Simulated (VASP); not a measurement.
Runs of VASP 6.6.1 on AlP. The structure is that of space group F-43m (No. 216), or close to it. The cells are those of the table. 

```tsv
cell	gap on the mesh (eV)	pressure (GPa)
a = 3.758 Å, angles 60.0°, 2 atoms	1.41	10.9
a = 3.807, b = 3.807, c = 3.854 Å, angles 59.6, 59.6, 60.8°, 2 atoms	(a)	5.1
a = 3.807, b = 3.807, c = 3.758 Å, angles 60.4, 60.4, 59.2°, 2 atoms	1.37	(d)
a = 4.047 Å, angles 60.0°, 2 atoms	1.82	-7.5
a = 3.856, b = 3.856, c = 3.758 Å, angles 60.8, 60.8, 58.3°, 2 atoms	1.34	5.1
a = 3.662 Å, angles 60.0°, 2 atoms	1.21	(c)
a = 3.903, b = 3.903, c = 3.854 Å, angles 60.4, 60.4, 59.2°, 2 atoms	1.54	(b)
a = 3.951 Å, angles 60.0°, 2 atoms	1.71	-3.3
```

Alike in all rows: task single point; level PBE; potentials or basis VASP PAW PBE potentials, release 64 (Al, P); no spin polarisation; k mesh 8 × 8 × 8; cutoff (eV) 500; smearing gaussian 0.05 eV.

Problem. Estimate the missing entries.

Solution. (a) 1.35; (b) 0.4; (c) 22.1; (d) 7.9.

A k mesh can miss the band edges.

Cost: 8 timed runs behind this (PBE single point; inputs of 2 atoms) took 12 to 32 s of wall time each (median 24 s), on one MPI rank of Intel Xeon Platinum 8259CL (Skylake/Cascade Lake). Launch command: `mpirun -np 1 vasp_std > vasp.out`. The hosts were shared, so the times are rough.
